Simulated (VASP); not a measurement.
# HI2O (P1) in VASP: single point with r2SCAN

Aim: the single point of HI2O with r2SCAN.

Everything below comes from runs of VASP 6.6.1. Logs are shortened: lines on timing, memory, paths and dates and some standing lists are left out, and cuts for length are marked.

## (1) The cell of the first run

The typed cell holds 8 atoms: a = 3.643 Å, b = 7.476 Å, c = 7.059 Å, α = 74.84°, β = 90.20°, γ = 103.96°.

## (2) Single point, r2SCAN

POSCAR

```
HI2O
1.0
    0.0045982500      3.6433139700      0.0079027800
    7.2530289300     -1.8125481200     -0.0160854200
    1.8842647300     -0.0123805200     -6.8031750100
H I O
2 4 2
Direct
    0.9991400000      0.9925800000      0.7057660000
    0.9823180000      0.0032390000      0.2888160000
    0.1738930000      0.2669790000      0.9328860000
    0.8712730000      0.7516530000      0.0705100000
    0.1373270000      0.3153250000      0.4144660000
    0.8196820000      0.6971990000      0.5793760000
    0.5061330000      0.9947090000      0.6997920000
    0.5113550000      0.9952180000      0.2854160000
```

INCAR.step1

```
PREC     = Accurate       # precision mode
ENCUT    = 520            # plane-wave cutoff, eV
ISMEAR   = -1             # smearing method
SIGMA    = 0.1            # smearing width, eV
LREAL    = F              # projectors in reciprocal space
LASPH    = T              # aspherical terms in the spheres
NELM     = 100            # most SCF steps
NBANDS   = 31             # bands
GGA      = PE             # functional
ALGO     = Normal         # electronic algorithm
EDIFF    = 1E-4           # SCF threshold, eV
LWAVE    = T              # write WAVECAR
LCHARG   = F              # write CHGCAR
```

INCAR.step2

```
PREC     = Accurate       # precision mode
ENCUT    = 520            # plane-wave cutoff, eV
EDIFF    = 1E-6           # SCF threshold, eV
ISMEAR   = -1             # smearing method
SIGMA    = 0.1            # smearing width, eV
LREAL    = F              # projectors in reciprocal space
LASPH    = T              # aspherical terms in the spheres
NELM     = 100            # most SCF steps
ALGO     = Normal         # electronic algorithm
ISIF     = 2              # what is computed and relaxed
LWAVE    = F              # write WAVECAR
LCHARG   = F              # write CHGCAR
METAGGA  = R2SCAN         # meta-GGA
LMIXTAU  = T            
NBANDS   = 31             # bands
ISTART   = 1
```

KPOINTS

```
Automatic mesh
0
Gamma
  5 3 3
  0.5 0.5 0
```

Potentials or basis: VASP PAW PBE potentials, release 64 (H, I, O).

The run is started by

```sh
cat potpaw_PBE.64/H/POTCAR potpaw_PBE.64/I/POTCAR potpaw_PBE.64/O/POTCAR > POTCAR
cp INCAR.step1 INCAR
mpirun -np 1 vasp_std > vasp.out
cp INCAR.step2 INCAR
mpirun -np 1 vasp_std > vasp.out
```

OUTCAR:

```text
PREC = Accurate
   ENCUT = 520
   EDIFF = 1E-6
   ISMEAR = -1
   LREAL = F
   LASPH = T
   NELM = 100
   ISIF = 2
   METAGGA = R2SCAN
   ISTART = 1

 ion  position               nearest neighbor table
   1  0.999  0.993  0.706-
   2  0.982  0.003  0.289-
   3  0.174  0.267  0.933-   5 3.52
   4  0.871  0.752  0.071-   6 3.51
   5  0.137  0.315  0.414-   3 3.52
   6  0.820  0.697  0.579-   4 3.51
   7  0.506  0.995  0.700-
   8  0.511  0.995  0.285-

  LATTYP: Found a triclinic cell.
 ALAT       =     7.4760964472
 B/A-ratio  =     0.9442502189
 C/A-ratio  =     0.4873299145
 COS(alpha) =     0.0035073127
 COS(beta)  =     0.2412252504
 COS(gamma) =     0.2614537983

  Lattice vectors:

 A1 = (  -7.2530289300,   1.8125481200,   0.0160854200)
 A2 = (  -1.8842647300,   0.0123805200,   6.8031750100)
 A3 = (   0.0045982500,   3.6433139700,   0.0079027800)

Analysis of symmetry for initial positions (statically):
=====================================================================
 Subroutine PRICEL returns:
 Original cell was already a primitive cell.

 Routine SETGRP: Setting up the symmetry group for a
 triclinic supercell.

 Subroutine GETGRP returns: Found  1 space group operations
 (whereof  1 operations were pure point group operations)
 out of a pool of  2 trial point group operations.

The static configuration has the point symmetry C_1 .

Analysis of symmetry for dynamics (positions and initial velocities):
=====================================================================
 Subroutine PRICEL returns:
 Original cell was already a primitive cell.

 Routine SETGRP: Setting up the symmetry group for a
 triclinic supercell.

 Subroutine GETGRP returns: Found  1 space group operations
 (whereof  1 operations were pure point group operations)
 out of a pool of  2 trial point group operations.

The dynamic configuration has the point symmetry C_1 .

 Subroutine INISYM returns: Found  1 space group operations
 (whereof  1 operations are pure point group operations),
 and found     1 'primitive' translations

----------------------------------------------------------------------------------------

                                     Primitive cell

  volume of cell :     179.7469

  direct lattice vectors                    reciprocal lattice vectors
     0.004598250  3.643313970  0.007902780     0.068601376  0.274348670  0.018501152
     7.253028930 -1.812548120 -0.016085420     0.137893940 -0.000256881  0.038192736
     1.884264730 -0.012380520 -6.803175010    -0.000246347  0.000319299 -0.147059003

  length of vectors
     3.643325443  7.476096447  7.059305707     0.283400131  0.143085603  0.147059556

  position of ions in fractional coordinates (direct lattice)
     0.999140000  0.992580000  0.705766000
     0.982318000  0.003239000  0.288816000
     0.173893000  0.266979000  0.932886000
     0.871273000  0.751653000  0.070510000
     0.137327000  0.315325000  0.414466000
     0.819682000  0.697199000  0.579376000
     0.506133000  0.994709000  0.699792000
     0.511355000  0.995218000  0.285416000

  ion indices of the primitive-cell ions
   primitive index   ion index
                 1           1
                 2           2
                 3           3
                 4           4
                 5           5
                 6           6
                 7           7
                 8           8

----------------------------------------------------------------------------------------

 KPOINTS: Automatic mesh

Automatic generation of k-mesh.
 Grid dimensions read from file:
 generate k-points for:    5    3    3

 Generating k-lattice:

  Cartesian coordinates                     Fractional coordinates (reciprocal lattice)
     0.013720275  0.054869734  0.003700230     0.200000000 -0.000000000  0.000000000
     0.045964647 -0.000085627  0.012730912     0.000000000  0.333333333  0.000000000
    -0.000082116  0.000106433 -0.049019668    -0.000000000  0.000000000  0.333333333

  Length of vectors
     0.056680026  0.047695201  0.049019852

  Shift w.r.t. Gamma in fractional coordinates (k-lattice)
     0.500000000  0.500000000  0.000000000

 Subroutine IBZKPT returns following result:
 ===========================================

 Found     23 irreducible k-points:

 Following reciprocal coordinates:
            Coordinates               Weight
  0.100000  0.166667  0.000000      2.000000
  0.300000  0.166667  0.000000      2.000000
  0.500000  0.166667  0.000000      2.000000
 -0.300000  0.166667  0.000000      2.000000
 -0.100000  0.166667  0.000000      2.000000
  0.100000  0.500000  0.000000      2.000000
[... 15 lines left out ...]
 -0.300000 -0.166667  0.333333      2.000000
 -0.100000 -0.166667  0.333333      2.000000
   k-points           NKPTS =     23   k-points in BZ     NKDIM =     23   number of bands    NBANDS=     31
   number of dos      NEDOS =    301   number of ions     NIONS =      8
   total plane-waves  NPLWV =  84672
   dimension x,y,z NGX =    28 NGY =   56 NGZ =   54
   dimension x,y,z NGXF=    56 NGYF=  112 NGZF=  108
   ions per type =               2   4   2
   NGX,Y,Z   is equivalent  to a cutoff of  12.78, 12.45, 12.72 a.u.
   NGXF,Y,Z  is equivalent  to a cutoff of  25.55, 24.91, 25.43 a.u.
 SYSTEM =  unknown system
   PREC   = accura    normal or accurate (medium, high low for compatibility)
   ISTART =      1    job   : 0-new  1-cont  2-samecut
   ICHARG =      0    charge: 1-file 2-atom 10-const
   ISPIN  =      1    spin polarized calculation?
   LNONCOLLINEAR =      F non collinear calculations
   LSORBIT =      F    spin-orbit coupling
   LASPH  =      T    aspherical Exc in radial PAW
   ENCUT  =  520.0 eV  38.22 Ry    6.18 a.u.   6.77 13.90 13.13*2*pi/ulx,y,z
   NELM   =    100;   NELMIN=  2; NELMDL=  0     # of ELM steps
   EDIFF  = 0.1E-05   stopping-criterion for ELM
   LREAL  =      F    real-space projection
   EDIFFG = 0.1E-04   stopping-criterion for IOM
   NSW    =      0    number of steps for IOM
   IBRION =     -1    ionic relax: 0-MD 1-quasi-New 2-CG
   NFREE  =      0    steps in history (QN), initial steepest desc. (CG)
   ISIF   =      2    stress and relaxation
   ISYM   =      2    0-nonsym 1-usesym 2-fastsym
   POTIM  = 0.5000    time-step for ionic-motion
   TEBEG  =    0.0;   TEEND  =   0.0 temperature during run
   PSTRESS=    0.0 pullay stress
   NELECT =      42.0000    total number of electrons
   NUPDOWN=      -1.0000    fix difference up-down
   EMIN   =  10.00;   EMAX   =-10.00  energy-range for DOS
   EFERMI =   0.00;   METHOD = LEGACY
   ISMEAR =    -1;   SIGMA  =   0.10  broadening in eV -4-tet -1-fermi 0-gaus
   EFERMI_NEDOS =   21; number of points for ismear=-14 and -15
   IALGO  =     38    algorithm
   IMIX   =      4    mixing-type and parameters
     AMIX     =   0.40;   BMIX     =  1.00
     AMIX_MAG =   1.60;   BMIX_MAG =  1.00
  volume/ion in A,a.u.               =      22.47       151.62
  Fermi-wavevector in a.u.,A,eV,Ry     =   1.008333  1.905474 13.833536  1.016736
  Thomas-Fermi vector in A             =   2.141194
   LORBIT       =      0    0 simple, 1 ext, 2 COOP (PROOUT), +10 PAW based schemes
   METAGGA = R2SCAN    functional components
   LHFCALC =     F    Hartree Fock is set to
   AEXX    =    0.0000 exact exchange contribution
   IVDW    =     0    specifies the selected vdW correction
   LEPSILON=     F    determine dielectric tensor
   LRPA    =     F    only Hartree local field effects (RPA)
 non-spin polarized calculation
  energy-cutoff  :      520.00
  volume of cell :      179.75
 maximum number of plane-waves:      4850
   NGX = 13   NGY = 27   NGZ = 27

 number of electron      42.0000001 magnetization

 Free energy of the ion-electron system (eV)
  ---------------------------------------------------
  ext. energy  EPLUGINS =         0.00000000
  ---------------------------------------------------
  free energy    TOTEN  =      -108.39741456 eV

  energy without entropy =     -108.00993946  energy(sigma->0) =     -108.20367701

 E-fermi :   2.6969     XC(G=0):  -9.4199

 val. band max:        2.6905321945   @ k =  -0.1000   0.1667   0.0000
 cond. band min:       2.7006252803   @ k =  -0.3000  -0.1667   0.3333
 fundamental gap:      0.0100930858
 Fermi energy:         2.6969019960

 k-point     1 :       0.1000    0.1667    0.0000
  band No.  band energies     occupation
      1     -14.4957      2.00000
      2     -14.2333      2.00000
      3     -10.5403      2.00000
      4      -9.9507      2.00000
      5      -9.6644      2.00000
      6      -9.4264      2.00000
[... 23 lines left out ...]
     30      11.5051      0.00000
     31      11.7363      0.00000

 k-point     2 :       0.3000    0.1667    0.0000
  band No.  band energies     occupation
      1     -14.3482      2.00000
      2     -14.1309      2.00000
      3     -10.1792      2.00000
      4      -9.8246      2.00000
      5      -9.3631      2.00000
      6      -9.1020      2.00000
[... 23 lines left out ...]
     30      11.0144      0.00000
     31      11.1562      0.00000

 k-point     3 :       0.5000    0.1667    0.0000
  band No.  band energies     occupation
      1     -14.2529      2.00000
      2     -14.0648      2.00000
      3      -9.9562      2.00000
      4      -9.6916      2.00000
      5      -9.1369      2.00000
      6      -8.8993      2.00000
[... 23 lines left out ...]
     30      10.8669      0.00000
     31      11.4085      0.00000

 k-point     4 :      -0.3000    0.1667    0.0000
  band No.  band energies     occupation
      1     -14.3496      2.00000
      2     -14.1309      2.00000
      3     -10.2609      2.00000
      4      -9.6963      2.00000
      5      -9.3426      2.00000
      6      -9.1438      2.00000
[... 601 lines left out ...]
     30      11.0345      0.00000
     31      11.2656      0.00000

 k-point    22 :      -0.3000   -0.1667    0.3333
  band No.  band energies     occupation
      1     -14.3332      2.00000
      2     -14.1467      2.00000
      3      -9.9980      2.00000
      4      -9.7321      2.00000
      5      -9.6147      2.00000
      6      -9.2188      2.00000
[... 23 lines left out ...]
     30      11.2581      0.00000
     31      11.4201      0.00000

 k-point    23 :      -0.1000   -0.1667    0.3333
  band No.  band energies     occupation
      1     -14.4706      2.00000
      2     -14.2596      2.00000
      3     -10.3795      2.00000
      4      -9.9901      2.00000
      5      -9.8228      2.00000
      6      -9.4642      2.00000
[... 23 lines left out ...]
     30      11.6089      0.00000
     31      11.8895      0.00000

------------------------ aborting loop because EDIFF is reached ----------------------------------------

  FORCE on cell =-STRESS in cart. coord.  units (eV):
  Direction    XX          YY          ZZ          XY          YZ          ZX
  --------------------------------------------------------------------------------------
  -------------------------------------------------------------------------------------
  Total       -1.2440822    -17.1850640     -3.5451004      0.8204006      0.3288771      0.5424823
  in kB      -11.0891517   -153.1794091    -31.5993230      7.3126571      2.9314528      4.8354271
  external PRESSURE =     -65.2892946 kB  Pullay stress =       0.0000000 kB

 VOLUME and BASIS-vectors are now :
 -----------------------------------------------------------------------------
  energy-cutoff  :      520.00
  volume of cell :      179.75
      direct lattice vectors                 reciprocal lattice vectors
     0.004598250  3.643313970  0.007902780     0.068601376  0.274348670  0.018501152
     7.253028930 -1.812548120 -0.016085420     0.137893940 -0.000256881  0.038192736
     1.884264730 -0.012380520 -6.803175010    -0.000246347  0.000319299 -0.147059003

 POSITION                                       TOTAL-FORCE (eV/Angst)
 -----------------------------------------------------------------------------------
      8.53366      1.83234     -4.80952        -0.102886     -0.349338      0.163571
      0.57222      3.56945     -1.95715        -0.006075     -1.890366     -0.075507
      3.69501      0.13808     -6.34951         0.173761      0.108114      0.053962
      5.58863      1.81104     -0.48490        -0.127436     -0.061491      0.039351
      3.06866     -0.07635     -2.82367        -0.297421     -0.075800     -0.141781
      6.15227      1.71548     -3.94633         0.393128     -0.239394      0.069042
      8.53557      0.03238     -4.77281        -0.020034      0.539855     -0.173218
      7.75850      0.05561     -1.95370        -0.013037      1.968420      0.064580
 -----------------------------------------------------------------------------------
    total drift:                                0.000098      0.000029     -0.000399

  FREE ENERGIE OF THE ION-ELECTRON SYSTEM (eV)
  ---------------------------------------------------
  free  energy   TOTEN  =      -108.3974145589 eV

  energy  without entropy=     -108.0099394582  energy(sigma->0) =     -108.20367701
```

It took 7.8 min on 1 thread of Intel Xeon Platinum 8488C (Sapphire Rapids), shared host; peak memory 0.36 GiB.

Results:

```
Free energy            : -108.3974 eV
Pressure               : -6.5 GPa
Largest force          : 1.970 eV/Å
Band gap on the k mesh : zero (bands 21 and 22 overlap by 0.53 eV)
```

Forces in eV/Å, atoms in the order of the input:
```
H   -0.103 -0.349  0.164
H   -0.006 -1.890 -0.076
I    0.174  0.108  0.054
I   -0.127 -0.061  0.039
I   -0.297 -0.076 -0.142
I    0.393 -0.239  0.069
O   -0.020  0.540 -0.173
O   -0.013  1.968  0.065
```

Caveat: the cell stands under tension; the PAW data sets were made with another functional, which shifts forces and pressure a little; spin-orbit coupling is left out, which moves the levels of the heavy elements.
